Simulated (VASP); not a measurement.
# Y (Im-3m) in VASP: further runs

The runs below take Y through relaxation of cell and atoms, with LDA.

All numbers are computed with VASP 6.6.1; they aren't measurements. Logs are shortened: lines on timing, memory, paths and dates and some standing lists are left out, and cuts for length are marked.

## Step 1: The cell of the first run

Symmetry: Im-3m, No. 229, cubic system. Conventional cell: a = 4.040 Å, b = 4.040 Å, c = 4.040 Å, α = 90.00°, β = 90.00°, γ = 90.00°. Within 4.6 Å of Y (site symmetry m-3m) lie 14 Y at 3.50 to 4.04 Å.

This isn't the form of Y at room conditions, which is hcp.

## Step 2: Relaxation of cell and atoms, LDA, target pressure 30 GPa, at which the enthalpy is minimised

The input, INCAR:

```
ALGO = Normal ; EDIFF = 1E-7
EDIFFG = -0.03 ; ENCUT = 500
GGA = CA ; GGA_COMPAT = False
IBRION = 2 ; ISIF = 3
ISMEAR = 1 ; LASPH = True
LCHARG = False ; LREAL = False
LWAVE = False ; NELM = 120
NELMIN = 4 ; NSW = 80
PREC = Accurate ; PSTRESS = 300.0
SIGMA = 0.05
```

The input, KPOINTS:

```
k-points
0
Gamma
  16 16 16
```

The input, POSCAR:

```
Y
1.0
   -2.0200000000      2.0200000000      2.0200000000
    2.0200000000     -2.0200000000      2.0200000000
    2.0200000000      2.0200000000     -2.0200000000
Y
1
Direct
    0.0000000000      0.0000000000      0.0000000000
```

Potentials or basis: VASP PAW LDA potentials, release 64 (Y_sv).

The run is started by

```console
$ cat potpaw_LDA.64/Y_sv/POTCAR > POTCAR
$ mpirun -np 1 vasp_std > vasp.out
```

OUTCAR:

```text
EDIFF = 1E-7
   EDIFFG = -0.03
   ENCUT = 500
   GGA = CA
   IBRION = 2
   ISIF = 3
   ISMEAR = 1
   LASPH = True
   LREAL = False
   NELM = 120
   NELMIN = 4
   NSW = 80
   PREC = Accurate
   PSTRESS = 300.0

 ion  position               nearest neighbor table
   1  0.000  0.000  0.000-

  LATTYP: Found a body centered cubic cell.
 ALAT       =     4.0400000000

  Lattice vectors:

 A1 = (  -2.0200000000,   2.0200000000,   2.0200000000)
 A2 = (   2.0200000000,  -2.0200000000,   2.0200000000)
 A3 = (   2.0200000000,   2.0200000000,  -2.0200000000)

Analysis of symmetry for initial positions (statically):
=====================================================================
 Subroutine PRICEL returns:
 Original cell was already a primitive cell.

 Routine SETGRP: Setting up the symmetry group for a
 body centered cubic supercell.

 Subroutine GETGRP returns: Found 48 space group operations
 (whereof 48 operations were pure point group operations)
 out of a pool of 48 trial point group operations.

The static configuration has the point symmetry O_h .

Analysis of symmetry for dynamics (positions and initial velocities):
=====================================================================
 Subroutine PRICEL returns:
 Original cell was already a primitive cell.

 Routine SETGRP: Setting up the symmetry group for a
 body centered cubic supercell.

 Subroutine GETGRP returns: Found 48 space group operations
 (whereof 48 operations were pure point group operations)
 out of a pool of 48 trial point group operations.

The dynamic configuration has the point symmetry O_h .

 Subroutine INISYM returns: Found 48 space group operations
 (whereof 48 operations are pure point group operations),
 and found     1 'primitive' translations

----------------------------------------------------------------------------------------

                                     Primitive cell

  volume of cell :      32.9696

  direct lattice vectors                    reciprocal lattice vectors
    -2.020000000  2.020000000  2.020000000     0.000000000  0.247524752  0.247524752
     2.020000000 -2.020000000  2.020000000     0.247524752  0.000000000  0.247524752
     2.020000000  2.020000000 -2.020000000     0.247524752  0.247524752  0.000000000

  length of vectors
     3.498742631  3.498742631  3.498742631     0.350052862  0.350052862  0.350052862

  position of ions in fractional coordinates (direct lattice)
     0.000000000  0.000000000  0.000000000

  ion indices of the primitive-cell ions
   primitive index   ion index
                 1           1

[... 24 lines left out ...]
 Found    145 irreducible k-points:

 Following reciprocal coordinates:
            Coordinates               Weight
  0.000000  0.000000  0.000000      1.000000
  0.062500  0.000000  0.000000     12.000000
  0.125000  0.000000  0.000000     12.000000
  0.187500  0.000000  0.000000     12.000000
  0.250000  0.000000  0.000000     12.000000
  0.312500  0.000000  0.000000     12.000000
[... 16 lines left out ...]
  0.187500  0.187500  0.000000     24.000000
  0.250000  0.187500  0.000000     48.000000
 [... further k-points ...]
   k-points           NKPTS =    145   k-points in BZ     NKDIM =    145   number of bands    NBANDS=      9
   number of dos      NEDOS =    301   number of ions     NIONS =      1
   total plane-waves  NPLWV =  21952
   dimension x,y,z NGX =    28 NGY =   28 NGZ =   28
   dimension x,y,z NGXF=    56 NGYF=   56 NGZF=   56
   ions per type =               1
   NGX,Y,Z   is equivalent  to a cutoff of  13.30, 13.30, 13.30 a.u.
   NGXF,Y,Z  is equivalent  to a cutoff of  26.61, 26.61, 26.61 a.u.
 SYSTEM =  unknown system
   PREC   = accura    normal or accurate (medium, high low for compatibility)
   ISTART =      0    job   : 0-new  1-cont  2-samecut
   ICHARG =      2    charge: 1-file 2-atom 10-const
   ISPIN  =      1    spin polarized calculation?
   LNONCOLLINEAR =      F non collinear calculations
   LSORBIT =      F    spin-orbit coupling
   LASPH  =      T    aspherical Exc in radial PAW
   ENCUT  =  500.0 eV  36.75 Ry    6.06 a.u.   6.38  6.38  6.38*2*pi/ulx,y,z
   NELM   =    120;   NELMIN=  4; NELMDL= -5     # of ELM steps
   EDIFF  = 0.1E-06   stopping-criterion for ELM
   LREAL  =      F    real-space projection
   EDIFFG = -.3E-01   stopping-criterion for IOM
   NSW    =     80    number of steps for IOM
   IBRION =      2    ionic relax: 0-MD 1-quasi-New 2-CG
   NFREE  =      1    steps in history (QN), initial steepest desc. (CG)
   ISIF   =      3    stress and relaxation
   ISYM   =      2    0-nonsym 1-usesym 2-fastsym
   POTIM  = 0.5000    time-step for ionic-motion
   TEBEG  =    0.0;   TEEND  =   0.0 temperature during run
   PSTRESS=  300.0 pullay stress
   NELECT =      11.0000    total number of electrons
   NUPDOWN=      -1.0000    fix difference up-down
   EMIN   =  10.00;   EMAX   =-10.00  energy-range for DOS
   EFERMI =   0.00;   METHOD = LEGACY
   ISMEAR =     1;   SIGMA  =   0.05  broadening in eV -4-tet -1-fermi 0-gaus
   EFERMI_NEDOS =   21; number of points for ismear=-14 and -15
   IALGO  =     38    algorithm
   IMIX   =      4    mixing-type and parameters
     AMIX     =   0.40;   BMIX     =  1.00
     AMIX_MAG =   1.60;   BMIX_MAG =  1.00
  volume/ion in A,a.u.               =      32.97       222.49
  Fermi-wavevector in a.u.,A,eV,Ry     =   1.135449  2.145688 17.541240  1.289245
  Thomas-Fermi vector in A             =   2.272154
   LORBIT       =      0    0 simple, 1 ext, 2 COOP (PROOUT), +10 PAW based schemes
   GGA     = CA    functional components
   LHFCALC =     F    Hartree Fock is set to
   AEXX    =    0.0000 exact exchange contribution
   IVDW    =     0    specifies the selected vdW correction
   LEPSILON=     F    determine dielectric tensor
   LRPA    =     F    only Hartree local field effects (RPA)
 conjugate gradient relaxation of ions
 non-spin polarized calculation
 Methfessel and Paxton  Order N= 1 SIGMA  =   0.05
  energy-cutoff  :      500.00
  volume of cell :       32.97
 maximum number of plane-waves:       887
 NGX is ok and might be reduce to    28

--------------------------------------- Ionic step        1  -------------------------------------------

 number of electron      11.0000001 magnetization

 Free energy of the ion-electron system (eV)
  ---------------------------------------------------
  ext. energy  EPLUGINS =         0.00000000
  ---------------------------------------------------
  free energy    TOTEN  =        -6.77489424 eV

  energy without entropy =       -6.77499874  energy(sigma->0) =       -6.77492908

 E-fermi :   2.9421     XC(G=0):  -9.6308

 val. band max:        2.9411770614   @ k =   0.2500   0.1250   0.1250
 cond. band min:       2.9433320288   @ k =   0.1875   0.1875   0.1250
 fundamental gap:      0.0021549673
 Fermi energy:         2.9421323669
[... 732 lines left out ...]
--------------------------------------- Ionic step        5  -------------------------------------------

 number of electron      11.0000000 magnetization

 Free energy of the ion-electron system (eV)
  ---------------------------------------------------
  ext. energy  EPLUGINS =         0.00000000
  ---------------------------------------------------
  free energy    TOTEN  =        -6.12726545 eV

  energy without entropy =       -6.12737570  energy(sigma->0) =       -6.12730220

 E-fermi :   5.6045     XC(G=0): -11.7120

 val. band max:        5.5927823206   @ k =   0.1875   0.1250   0.1250
 cond. band min:       5.6049349674   @ k =   0.2500   0.1875   0.0000
 fundamental gap:      0.0121526468
 Fermi energy:         5.6045069715
[... 320 lines left out ...]
  energy  without entropy=       -6.1273756970  energy(sigma->0) =       -6.12730220

  enthalpy is  TOTEN    =        -2.3360004630 eV   P V=        3.7912649865

 reached required accuracy - stopping structural energy minimisation
```

OSZICAR:

```text
N       E                     dE             d eps       ncg     rms          rms(c)
DAV:   1     0.179377490244E+02    0.17938E+02   -0.56712E+03  2634   0.106E+03
DAV:   2    -0.607535489433E+01   -0.24013E+02   -0.23530E+02  3122   0.157E+02
DAV:   3    -0.700396906977E+01   -0.92861E+00   -0.91753E+00  3966   0.225E+01
[... 57 lines left out ...]
DAV:   5    -0.612689457957E+01   -0.36543E-02   -0.54717E-03  3851   0.393E-01    0.101E-01
DAV:   6    -0.612706081595E+01   -0.16624E-03   -0.64187E-05  2788   0.769E-02    0.912E-02
DAV:   7    -0.612726284572E+01   -0.20203E-03   -0.35311E-04  3861   0.122E-01    0.929E-03
DAV:   8    -0.612726488072E+01   -0.20350E-05   -0.21229E-06  2689   0.146E-02    0.637E-03
DAV:   9    -0.612726545934E+01   -0.57861E-06   -0.19298E-06  3784   0.571E-03    0.153E-03
DAV:  10    -0.612726544949E+01    0.98501E-08   -0.17281E-08  1355   0.146E-03
   5 F= -.23360005E+01 E0= -.23360372E+01  d E =-.173451E+01
```

Wall time 3.4 min (1 thread of AMD EPYC 7R43 (Zen 3), shared host); peak memory 0.21 GiB.

Results:

```
Free energy                                                : -6.1273 eV
Relaxed volume                                             : 20.25 Å³/atom
Relaxed cell                                               : a = 2.974 Å, b = 2.974 Å, c = 2.974 Å, α = 109.47°, β = 109.47°, γ = 109.47°
Space group after relaxing (to 0.1 Å)                      : Im-3m (No. 229)
Energy change on relaxing (the run minimises the enthalpy) : +647.6 meV/atom
Ionic steps                                                : 5
Pressure after relaxing                                    : 30.1 GPa
Band gap on the k mesh                                     : zero (an odd number of electrons rules out a gap without spin polarisation)
```

The path:
| step | energy change (eV) | largest force (eV/Å) | pressure (GPa) | volume (Å³) |
| --- | --- | --- | --- | --- |
| 1 | 0.0000 | 0.0000 | -3.84 | 32.97 |
| 2 | 8.0260 | 0.0000 | 336.62 | 9.66 |
| 3 | 0.4334 | 0.0000 | 22.82 | 21.55 |
| 4 | 0.5485 | 0.0000 | 26.73 | 20.81 |
| 5 | 0.6476 | 0.0000 | 30.11 | 20.25 |

Final structure:
```cif
data_structure
_symmetry_space_group_name_H-M 'P 1'
_symmetry_Int_Tables_number 1
_cell_length_a 2.9739
_cell_length_b 2.9739
_cell_length_c 2.9739
_cell_angle_alpha 109.471
_cell_angle_beta 109.471
_cell_angle_gamma 109.471
_cell_volume 20.25
loop_
_atom_site_label
_atom_site_type_symbol
_atom_site_fract_x
_atom_site_fract_y
_atom_site_fract_z
_atom_site_occupancy
Y1 Y 0.00000 0.00000 0.00000 1
```

Caveat: the cell is relaxed towards a set pressure, so the run minimises the enthalpy, not the energy; the volume moved by over 15 % at a fixed basis, so the end points are rough.

## Step 3: Relaxation of cell and atoms, LDA, target pressure 45 GPa, at which the enthalpy is minimised

The input, INCAR:

```
SYSTEM = Y
PREC     = Accurate       ! precision mode
ENCUT    = 500            ! plane-wave cutoff, eV
EDIFF    = 1E-7           ! SCF threshold, eV
ISMEAR   = 1              ! smearing method
SIGMA    = 0.05           ! smearing width, eV
LREAL    = .False.        ! projectors in reciprocal space
LASPH    = .True.         ! aspherical terms in the spheres
NELM     = 120            ! most SCF steps
ALGO     = Normal         ! electronic algorithm
ISIF     = 3              ! what is computed and relaxed
LWAVE    = .False.        ! write WAVECAR
LCHARG   = .False.        ! write CHGCAR
IBRION   = 2              ! ionic algorithm
NSW      = 80             ! ionic steps
EDIFFG   = -0.03          ! ionic threshold
PSTRESS  = 450.0        
GGA_COMPAT= .False.      
NELMIN   = 4
```

The input, KPOINTS:

```
Automatic mesh
0
Gamma
  16 16 16
  0 0 0
```

POSCAR is that of step 2.

Potentials or basis: VASP PAW LDA potentials, release 64 (Y_sv).

The run is started by

```console
$ cat potpaw_LDA.64/Y_sv/POTCAR > POTCAR
$ mpirun -np 1 vasp_std > vasp.out
```

It took 8.5 min on 1 thread of AMD EPYC 7R43 (Zen 3), shared host; peak memory 0.29 GiB.

It converged, with:

```
Free energy                                                : -5.6540 eV
Relaxed volume                                             : 18.21 Å³/atom
Relaxed cell                                               : a = 2.871 Å, b = 2.871 Å, c = 2.871 Å, α = 109.47°, β = 109.47°, γ = 109.47°
Space group after relaxing (to 0.1 Å)                      : Im-3m (No. 229)
Energy change on relaxing (the run minimises the enthalpy) : +1120.9 meV/atom
Ionic steps                                                : 9
Pressure after relaxing                                    : 45.0 GPa
Band gap on the k mesh                                     : zero (an odd number of electrons rules out a gap without spin polarisation)
```

Step by step:
| step | energy change (eV) | largest force (eV/Å) | pressure (GPa) | volume (Å³) |
| --- | --- | --- | --- | --- |
| 1 | 0.0000 | 0.0000 | -3.84 | 32.97 |
| 2 | 53.7058 | 0.0000 | 4622.17 | 4.51 |
| 3 | -0.0400 | 0.0000 | 0.32 | 29.62 |
| 4 | -0.0049 | 0.0000 | 4.60 | 27.19 |
| 5 | 1.2873 | 0.0000 | 50.26 | 17.65 |
| 6 | 1.0966 | 0.0000 | 44.27 | 18.30 |
| 7 | 1.1636 | 0.0000 | 46.31 | 18.06 |
| 8 | 1.0688 | 0.0000 | 43.36 | 18.40 |
| 9 | 1.1209 | 0.0000 | 44.98 | 18.21 |

Final structure:
```xyz
1
Lattice="-1.6573 1.6573 1.6573 1.6573 -1.6573 1.6573 1.6573 1.6573 -1.6573" Properties=species:S:1:pos:R:3 pbc="T T T"
Y     0.0000    0.0000    0.0000
```

Levels at points of the mesh, in eV from the Fermi level:
```
           k point  band 4  band 5  band 6  band 7  band 8  band 9
(0.00, 0.00, 0.00)  -20.26   -4.67    2.31    2.31    2.31    5.75
(0.50, 0.00, 0.00)  -20.33   -3.05   -0.51    4.61    6.16    7.22
(0.50, 0.50, 0.50)  -22.25   -3.49   -3.49    9.59    9.59   10.81
```

Caveat: the cell is relaxed towards a set pressure, so the run minimises the enthalpy, not the energy; the volume moved by over 15 % at a fixed basis, so the end points are rough.
